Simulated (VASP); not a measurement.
A run of VASP 6.6.1 is set up as follows.

INCAR

```
  PREC = Accurate
  ENCUT = 520
  EDIFF = 1E-7
  ISMEAR = 0
  SIGMA = 0.1
  LREAL = False
  LASPH = True
  NELM = 60
  ALGO = Normal
  ISIF = 2
  LWAVE = False
  LCHARG = False
  LDIPOL = True
  IDIPOL = 3
  DIPOL = 0.5 0.5 0.500
  GGA = PS
  IBRION = 2
  NSW = 80
  EDIFFG = -0.02
```

File KPOINTS:

```
Automatic mesh
0
Gamma
  12 12 1
```

Contents of POSCAR:

```
Co2PdO4
1.0
    2.8148568970      0.0000000000      0.0000000000
   -1.4074284485      2.4377375808      0.0000000000
    0.0000000000      0.0000000000     22.7808965612
O Co Pd
4 2 1
Direct
    0.0000000000      0.0000000000      0.3292232147
    0.6666666667      0.3333333333      0.4129134071
    0.6666666667      0.3333333333      0.5870865929
    0.3333333333      0.6666666667      0.6707767853
    0.3333333333      0.6666666667      0.3710683109
    0.0000000000      0.0000000000      0.6289316891
    0.6666666667      0.3333333333      0.5000000000
```

Potentials or basis: VASP PAW PBE potentials, release 64 (O, Co, Pd).

Run with:

```bash
$ cat potpaw_PBE.64/O/POTCAR potpaw_PBE.64/Co/POTCAR potpaw_PBE.64/Pd/POTCAR > POTCAR
$ mpirun -np 1 vasp_std > vasp.out
```

**Question.** Predict the energy gained by relaxing.

**Answer.** 12.7 meV/atom.

**Question.** Estimate the band gap on the k mesh.

**Answer.** Zero (bands 26 and 27 overlap by 0.27 eV).

The path:
| step | energy change (eV) | largest force (eV/Å) | pressure (GPa) |
| --- | --- | --- | --- |
| 1 | 0.0000 | 1.3099 | -1.97 |
| 2 | -0.0317 | 1.2319 | -0.47 |
| 3 | -0.0844 | 0.1777 | -1.24 |
| 4 | -0.0871 | 0.0524 | -0.99 |
| 5 | -0.0871 | 0.0496 | -0.96 |
| 6 | -0.0876 | 0.0430 | -0.92 |
| 7 | -0.0883 | 0.0528 | -0.76 |
| 8 | -0.0884 | 0.0646 | -0.71 |
| 9 | -0.0886 | 0.0200 | -0.63 |
| 10 | -0.0886 | 0.0074 | -0.61 |

Caveat: the PAW data sets were made with another functional, which shifts forces and pressure a little; the run has no spin polarisation; semilocal functionals often make such compounds metallic where correlation or magnetic order opens a gap, which also shifts bond lengths. Spin polarisation is off, so any magnetic state and its effect on volume and gap are missing.

Cost: the PBEsol relaxation behind this (7 atoms in its input) took 21 min of wall time on one MPI rank of virtual AMD Turin. The host was shared, so the time is rough.
